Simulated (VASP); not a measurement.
MgO: single point with PBEsol

MgO:

```xyz
8
Lattice="4.2142 0.0000 0.0000 0.0000 -4.2142 0.0000 0.0000 0.0000 -4.2142" Properties=species:S:1:pos:R:3 pbc="T T T"
Mg   -0.3182    0.3182    0.0000
Mg    2.1071   -2.1071    0.0000
Mg    2.1071    0.0000   -2.1071
Mg    0.0000   -2.1071   -2.1071
O     2.1071    0.0000    0.0000
O     0.0000   -2.1071    0.0000
O     0.0000    0.0000   -2.1071
O     2.1071   -2.1071   -2.1071
```

This cell differs from its parent crystal: atom 1 (Mg) moved +0.450 Å towards its neighbour atom 2 (Mg) at 2.980 Å.

```yaml
Program: VASP 6.6.1
Task: single point
Functional: PBEsol
Potentials_or_basis: VASP PAW PBE potentials, release 64 (Mg, O)
Cutoff: 520 eV
k_mesh: 6 × 6 × 6
Occupations: gaussian, width 0.05 eV
Spin: no spin polarisation
Dipole_correction: no
Further_INCAR_settings: ALGO = Normal; EDIFF = 1e-06; NBANDS = 26
```

| Item | Value |
| --- | --- |
| Pressure | 5.7 GPa |
| Largest force | 5.408 eV/Å |
| Band gap on the k mesh | 4.58 eV |

Forces in eV/Å, atoms in the order of the input:
```
Mg   3.824 -3.824  0.000
Mg  -1.037  1.037  0.000
Mg  -0.777 -0.270  0.000
Mg   0.270  0.777  0.000
O   -1.719  0.181  0.000
O   -0.181  1.719  0.000
O   -0.489  0.489  0.000
O    0.110 -0.110  0.000
```

Stress tensor (GPa, compression positive):
```
8.55 1.19 0.00
1.19 8.55 0.00
0.00 0.00 0.04
```

Levels at points of the mesh, in eV from the valence-band top:
```csv
k point,band 14,band 15,band 16,band 17,band 18,band 19
"(0.00, 0.00, 0.00)",-0.06,-0.01,0.00,4.59,8.77,8.86
"(0.50, 0.00, 0.00)",-0.83,-0.67,-0.65,7.71,8.06,10.37
"(0.00, 0.00, 0.50)",-0.72,-0.71,-0.69,7.94,7.97,10.52
"(0.50, 0.50, 0.00)",-0.65,-0.61,-0.50,8.89,9.31,9.38
"(0.00, 0.50, 0.50)",-0.73,-0.65,-0.46,9.11,9.12,9.47
"(0.50, 0.50, 0.50)",-0.58,-0.51,-0.43,7.54,7.72,7.78
```

Run time: 70 s on 1 thread of Intel(R) Xeon(R) Platinum 8375C CPU @ 2.90GHz (Ice Lake), with other jobs on the host, peak memory 0.22 GiB.

Caveat: the cell differs from its parent crystal (atom 1 (Mg) moved +0.450 Å towards its neighbour atom 2 (Mg) at 2.980 Å); the stress differs along the axes, from 0 to 9 GPa; the PAW data sets were made with another functional, which shifts forces and pressure a little.
